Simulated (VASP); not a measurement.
System: MgSi7O16 (a cell with a defect).

```xyz
24
Lattice="0.0000 5.0814 7.0944 5.0814 0.0000 7.0944 5.0814 5.0814 0.0000" Properties=species:S:1:pos:R:3 pbc="T T T"
Si    3.5334    3.5609    3.5640
Si    8.6111    8.6599   10.6235
Si    4.2642    1.0271    5.2704
Si    3.9221    6.0804    5.2856
Si    6.0959    3.9145    8.8757
Si    6.0585    9.3238    8.9188
Si    1.5708    1.5462   -0.0146
Mg    6.5588    6.5793    7.0603
O     4.5474    4.1581    2.4424
O     4.5612    3.6320    9.3634
O     5.5043    6.0834    5.5157
O     5.8209    6.1793   12.8518
O     3.4348    4.5870    4.8231
O     9.1039    9.6867   11.7773
O     6.3308    3.0956    7.4757
O     6.1686    8.3471    7.6598
O     1.2481    0.6950    1.3325
O     6.3050    5.4824    8.6276
O     2.0502    3.3743    2.9295
O     7.1136    9.0129   10.1288
O     8.3722    6.4380    6.4969
O     3.1438    6.4706    6.6774
O     4.0544    2.1035    4.0533
O     8.5896    7.1440   11.2055
```

Base run:

* Program: VASP 6.6.1
* Functional: PBE
* Potentials or basis: VASP PAW PBE potentials, release 64 (Si, Mg, O)
* Cutoff: 520 eV
* k mesh: 1 × 1 × 1, shifted
* Occupations: fermi-dirac, width 0.01 eV
* Spin: no spin polarisation

Its results: band gap on the k mesh 0.07 eV; pressure 1.5 GPa; largest force 0.138 eV/Å.

Q: The run is repeated on the same cell with these changes: functional from PBE to LDA; potentials or basis from VASP PAW PBE potentials, release 64 (Si, Mg, O) to VASP PAW LDA potentials, release 64 (Si, Mg, O). What comes out?

A: Band gap on the k mesh 0.07 eV; pressure -3.9 GPa; largest force 0.482 eV/Å.

A k mesh can miss the band edges.

Wall time of the runs with 24 atoms in the input: PBE single point, 8.1 min on one MPI rank of Intel Xeon 8481C; LDA single point, 11 min on one MPI rank of Intel Xeon (Emerald Rapids). Launch command: `mpirun -np 1 vasp_std > vasp.out`. Each time covers all that its run computed. The hosts were shared with other jobs.
